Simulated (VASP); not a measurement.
# HfN (I-4m2) in VASP: notebook

HfN is run at these levels: r2SCAN; tasks: single point.

Program: VASP 6.6.1. These are calculated values, not measurements. Logs are shortened: lines on timing, memory, paths and dates and some standing lists are left out, and cuts for length are marked.

**1. The cell of the first run**

It takes space group I-4m2 (No. 119, tetragonal). Conventional cell: a = 3.472 Å, b = 3.472 Å, c = 5.554 Å, α = 90.00°, β = 90.00°, γ = 90.00°. Hf (site symmetry -4m2) has 4 N at 2.22 Å within 2.9 Å. N (site symmetry -4m2) has 4 Hf at 2.22 Å within 2.9 Å.

**2. Single point, r2SCAN (strain +0.1312 x Voigt [0, 0, 1, 0, 0, 0])**

POSCAR reads:

```
HfN
1.0
    0.0000000000      2.4548220000      2.7768946464
    2.4548220000      0.0000000000      2.7768946464
    2.4548220000      2.4548220000      0.0000000000
Hf N
1 1
Direct
    0.0000000000      0.0000000000      0.0000000000
    0.7500000000      0.7500000000      0.7500000000
```

INCAR.step1 reads:

```
  PREC = Accurate
  ENCUT = 520
  ISMEAR = 0
  SIGMA = 0.15
  LREAL = F
  LASPH = T
  NELM = 60
  NBANDS = 14
  GGA = PE
  ALGO = Normal
  EDIFF = 1E-4
  LWAVE = T
  LCHARG = F
```

INCAR.step2 reads:

```
  PREC = Accurate
  ENCUT = 520
  EDIFF = 1E-6
  ISMEAR = 0
  SIGMA = 0.15
  LREAL = F
  LASPH = T
  NELM = 60
  ALGO = Normal
  ISIF = 2
  LWAVE = F
  LCHARG = T
  METAGGA = R2SCAN
  LMIXTAU = T
  LELF = T
  LVHAR = T
  NBANDS = 14
  ISTART = 1
```

KPOINTS reads:

```
Automatic mesh
0
Gamma
  16 16 16
```

Potentials or basis: VASP PAW PBE potentials, release 64 (Hf_pv, N).

On the command line:

```console
$ cat potpaw_PBE.64/Hf_pv/POTCAR potpaw_PBE.64/N/POTCAR > POTCAR
$ cp INCAR.step1 INCAR
$ mpirun -np 1 vasp_std > vasp.out
$ cp INCAR.step2 INCAR
$ mpirun -np 1 vasp_std > vasp.out
```

OUTCAR:

```text
PREC = Accurate
   ENCUT = 520
   EDIFF = 1E-6
   ISMEAR = 0
   LREAL = F
   LASPH = T
   NELM = 60
   ISIF = 2
   METAGGA = R2SCAN
   ISTART = 1

 ion  position               nearest neighbor table
   1  0.000  0.000  0.000-   2 2.22   2 2.22   2 2.22   2 2.22
   2  0.750  0.750  0.750-   1 2.22   1 2.22   1 2.22   1 2.22

  LATTYP: Found a body centered tetragonal cell.
 ALAT       =     3.4716425656
 C/A-ratio  =     1.5997583818

  Lattice vectors:

 A1 = (  -2.4548220000,   0.0000000000,   2.7768946464)
 A2 = (   2.4548220000,   0.0000000000,   2.7768946464)
 A3 = (   0.0000000000,   2.4548220000,  -2.7768946464)

Analysis of symmetry for initial positions (statically):
=====================================================================
 Subroutine PRICEL returns:
 Original cell was already a primitive cell.

 Routine SETGRP: Setting up the symmetry group for a
 body centered tetragonal supercell.

 Subroutine GETGRP returns: Found  8 space group operations
 (whereof  8 operations were pure point group operations)
 out of a pool of 16 trial point group operations.

The static configuration has the point symmetry D_2d.

Analysis of symmetry for dynamics (positions and initial velocities):
=====================================================================
 Subroutine PRICEL returns:
 Original cell was already a primitive cell.

 Routine SETGRP: Setting up the symmetry group for a
 body centered tetragonal supercell.

 Subroutine GETGRP returns: Found  8 space group operations
 (whereof  8 operations were pure point group operations)
 out of a pool of 16 trial point group operations.

The dynamic configuration has the point symmetry D_2d.

 Subroutine INISYM returns: Found  8 space group operations
 (whereof  8 operations are pure point group operations),
 and found     1 'primitive' translations

----------------------------------------------------------------------------------------

                                     Primitive cell

  volume of cell :      33.4680

  direct lattice vectors                    reciprocal lattice vectors
     0.000000000  2.454822000  2.776894646    -0.203680756  0.203680756  0.180057245
     2.454822000  0.000000000  2.776894646     0.203680756 -0.203680756  0.180057245
     2.454822000  2.454822000  0.000000000     0.203680756  0.203680756 -0.180057245

  length of vectors
     3.706385696  3.706385696  3.471642566     0.339694439  0.339694439  0.339694439

  position of ions in fractional coordinates (direct lattice)
     0.000000000  0.000000000  0.000000000
     0.750000000  0.750000000  0.750000000

  ion indices of the primitive-cell ions
   primitive index   ion index
                 1           1
                 2           2

----------------------------------------------------------------------------------------

 KPOINTS: Automatic mesh

Automatic generation of k-mesh.
 Grid dimensions read from file:
 generate k-points for:   16   16   16

 Generating k-lattice:

  Cartesian coordinates                     Fractional coordinates (reciprocal lattice)
    -0.012730047  0.012730047  0.011253578     0.062500000  0.000000000  0.000000000
     0.012730047 -0.012730047  0.011253578     0.000000000  0.062500000  0.000000000
     0.012730047  0.012730047 -0.011253578     0.000000000  0.000000000  0.062500000

  Length of vectors
     0.021230902  0.021230902  0.021230902

  Shift w.r.t. Gamma in fractional coordinates (k-lattice)
     0.000000000  0.000000000  0.000000000

 Subroutine IBZKPT returns following result:
 ===========================================

 Found    349 irreducible k-points:

 Following reciprocal coordinates:
            Coordinates               Weight
  0.000000  0.000000  0.000000      1.000000
  0.062500  0.000000  0.000000      8.000000
  0.125000  0.000000  0.000000      8.000000
  0.187500  0.000000  0.000000      8.000000
  0.250000  0.000000  0.000000      8.000000
  0.312500  0.000000  0.000000      8.000000
[... 16 lines left out ...]
 -0.125000  0.062500  0.000000      8.000000
 -0.062500  0.062500  0.000000      4.000000
 [... further k-points ...]
   k-points           NKPTS =    349   k-points in BZ     NKDIM =    349   number of bands    NBANDS=     14
   number of dos      NEDOS =    301   number of ions     NIONS =      2
   total plane-waves  NPLWV =  21952
   dimension x,y,z NGX =    28 NGY =   28 NGZ =   28
   dimension x,y,z NGXF=    56 NGYF=   56 NGZF=   56
   ions per type =               1   1
   NGX,Y,Z   is equivalent  to a cutoff of  12.56, 12.56, 13.41 a.u.
   NGXF,Y,Z  is equivalent  to a cutoff of  25.12, 25.12, 26.82 a.u.
 SYSTEM =  unknown system
   PREC   = accura    normal or accurate (medium, high low for compatibility)
   ISTART =      1    job   : 0-new  1-cont  2-samecut
   ICHARG =      0    charge: 1-file 2-atom 10-const
   ISPIN  =      1    spin polarized calculation?
   LNONCOLLINEAR =      F non collinear calculations
   LSORBIT =      F    spin-orbit coupling
   LASPH  =      T    aspherical Exc in radial PAW
   ENCUT  =  520.0 eV  38.22 Ry    6.18 a.u.   6.89  6.89  6.45*2*pi/ulx,y,z
   NELM   =     60;   NELMIN=  2; NELMDL=  0     # of ELM steps
   EDIFF  = 0.1E-05   stopping-criterion for ELM
   LREAL  =      F    real-space projection
   EDIFFG = 0.1E-04   stopping-criterion for IOM
   NSW    =      0    number of steps for IOM
   IBRION =     -1    ionic relax: 0-MD 1-quasi-New 2-CG
   NFREE  =      0    steps in history (QN), initial steepest desc. (CG)
   ISIF   =      2    stress and relaxation
   ISYM   =      2    0-nonsym 1-usesym 2-fastsym
   POTIM  = 0.5000    time-step for ionic-motion
   TEBEG  =    0.0;   TEEND  =   0.0 temperature during run
   PSTRESS=    0.0 pullay stress
   NELECT =      15.0000    total number of electrons
   NUPDOWN=      -1.0000    fix difference up-down
   EMIN   =  10.00;   EMAX   =-10.00  energy-range for DOS
   EFERMI =   0.00;   METHOD = LEGACY
   ISMEAR =     0;   SIGMA  =   0.15  broadening in eV -4-tet -1-fermi 0-gaus
   EFERMI_NEDOS =   21; number of points for ismear=-14 and -15
   IALGO  =     38    algorithm
   IMIX   =      4    mixing-type and parameters
     AMIX     =   0.40;   BMIX     =  1.00
     AMIX_MAG =   1.60;   BMIX_MAG =  1.00
  volume/ion in A,a.u.               =      16.73       112.93
  Fermi-wavevector in a.u.,A,eV,Ry     =   1.252840  2.367523 21.355798  1.569607
  Thomas-Fermi vector in A             =   2.386721
   LORBIT       =      0    0 simple, 1 ext, 2 COOP (PROOUT), +10 PAW based schemes
   METAGGA = R2SCAN    functional components
   LHFCALC =     F    Hartree Fock is set to
   AEXX    =    0.0000 exact exchange contribution
   IVDW    =     0    specifies the selected vdW correction
   LEPSILON=     F    determine dielectric tensor
   LRPA    =     F    only Hartree local field effects (RPA)
 non-spin polarized calculation
 Gauss-broadening in eV      SIGMA  =   0.15
  energy-cutoff  :      520.00
  volume of cell :       33.47
 maximum number of plane-waves:       927
   NGX = 13   NGY = 13   NGZ = 13

 number of electron      15.0000002 magnetization

 Free energy of the ion-electron system (eV)
  ---------------------------------------------------
  ext. energy  EPLUGINS =         0.00000000
  ---------------------------------------------------
  free energy    TOTEN  =       -57.19579730 eV

  energy without entropy =      -57.18652078  energy(sigma->0) =      -57.19115904

 E-fermi :   4.9000     XC(G=0): -11.3258

 val. band max:        4.8926272949   @ k =  -0.1250   0.0625   0.0000
 cond. band min:       4.9032227830   @ k =  -0.3750   0.2500   0.0000
 fundamental gap:      0.0105954881
 Fermi energy:         4.9000305344

 k-point     1 :       0.0000    0.0000    0.0000
  band No.  band energies     occupation
      1     -27.9763      2.00000
      2     -27.9763      2.00000
      3     -27.9348      2.00000
      4     -11.6985      2.00000
      5      -0.5280      2.00000
      6      -0.1204      2.00000
      7      -0.1204      2.00000
      8       3.7975      2.00000
      9       6.4383      0.00000
     10       7.6546      0.00000
     11       9.6367      0.00000
     12      11.4052      0.00000
     13      11.4052      0.00000
     14      15.4275      0.00000

 k-point     2 :       0.0625    0.0000    0.0000
  band No.  band energies     occupation
      1     -27.9864      2.00000
      2     -27.9770      2.00000
      3     -27.9385      2.00000
      4     -11.6637      2.00000
      5      -0.5494      2.00000
      6      -0.1856      2.00000
      7      -0.0922      2.00000
      8       4.0049      2.00000
      9       6.4216      0.00000
     10       7.5747      0.00000
     11       9.6782      0.00000
     12      11.3404      0.00000
     13      11.4417      0.00000
     14      15.4274      0.00000

 k-point     3 :       0.1250    0.0000    0.0000
  band No.  band energies     occupation
      1     -28.0171      2.00000
      2     -27.9790      2.00000
      3     -27.9469      2.00000
      4     -11.5657      2.00000
      5      -0.6748      2.00000
      6      -0.2478      2.00000
      7      -0.0127      2.00000
      8       4.5240      1.99961
      9       6.4155      0.00000
     10       7.3819      0.00000
     11       9.7226      0.00000
     12      11.2114      0.00000
     13      11.4877      0.00000
     14      15.4265      0.00000
[... 324 lines left out ...]
 k-point    23 :      -0.1250    0.0625    0.0000
  band No.  band energies     occupation
      1     -28.0522      2.00000
      2     -27.9780      2.00000
      3     -27.9483      2.00000
      4     -11.4909      2.00000
      5      -0.7839      2.00000
      6      -0.2803      2.00000
      7       0.0324      2.00000
      8       4.8926      1.05565
      9       6.7793      0.00000
     10       7.0625      0.00000
     11       9.7446      0.00000
     12      10.9986      0.00000
     13      11.6135      0.00000
     14      15.0895      0.00000

 k-point    24 :      -0.0625    0.0625    0.0000
  band No.  band energies     occupation
      1     -28.0116      2.00000
      2     -27.9767      2.00000
      3     -27.9401      2.00000
      4     -11.6056      2.00000
      5      -0.5481      2.00000
      6      -0.3344      2.00000
      7      -0.0546      2.00000
      8       4.3410      2.00000
      9       6.6035      0.00000
     10       7.3371      0.00000
     11       9.7036      0.00000
     12      11.1889      0.00000
     13      11.5581      0.00000
     14      15.4271      0.00000

 [... further k-points ...]
[... 5 lines left out ...]
  --------------------------------------------------------------------------------------
  -------------------------------------------------------------------------------------
  Total       -3.1679156     -3.1679156     -7.7252479      0.0000000      0.0000000     -0.0000000
  in kB     -151.6543142   -151.6543142   -369.8227262      0.0000000      0.0000000     -0.0000000
  external PRESSURE =    -224.3771182 kB  Pullay stress =       0.0000000 kB

 VOLUME and BASIS-vectors are now :
 -----------------------------------------------------------------------------
  energy-cutoff  :      520.00
  volume of cell :       33.47
      direct lattice vectors                 reciprocal lattice vectors
     0.000000000  2.454822000  2.776894646    -0.203680756  0.203680756  0.180057245
     2.454822000  0.000000000  2.776894646     0.203680756 -0.203680756  0.180057245
     2.454822000  2.454822000  0.000000000     0.203680756  0.203680756 -0.180057245

 POSITION                                       TOTAL-FORCE (eV/Angst)
 -----------------------------------------------------------------------------------
      0.00000      0.00000      0.00000         0.000000      0.000000     -0.000000
      3.68223      3.68223      4.16534        -0.000000      0.000000      0.000000
 -----------------------------------------------------------------------------------
    total drift:                                0.000000      0.000000      0.000000

  FREE ENERGIE OF THE ION-ELECTRON SYSTEM (eV)
  ---------------------------------------------------
  free  energy   TOTEN  =       -57.1957972974 eV

  energy  without entropy=      -57.1865207774  energy(sigma->0) =      -57.19115904
```

It took 10 min on 1 thread of Intel Xeon Platinum 8375C at 2.90GHz (Ice Lake), shared host; peak memory 0.3 GiB.

What came out:

- Free energy: -57.1958 eV
- Pressure: -22.4 GPa
- Band gap on the k mesh: zero (an odd number of electrons rules out a gap without spin polarisation)

Stress tensor (GPa, compression positive):
```
-15.17   0.00   0.00
  0.00 -15.17   0.00
  0.00   0.00 -36.98
```

Caveat: the cell differs from its parent crystal (strain +0.1312 x Voigt [0, 0, 1, 0, 0, 0]); the stress differs along the axes, from -37 to -15 GPa; the PAW data sets were made with another functional, which shifts forces and pressure a little; spin-orbit coupling is left out, which moves the levels of the heavy elements; an odd number of electrons without spin polarisation forces a metal; a magnetic or distorted state may lie lower.

[end of part 1 of 2]
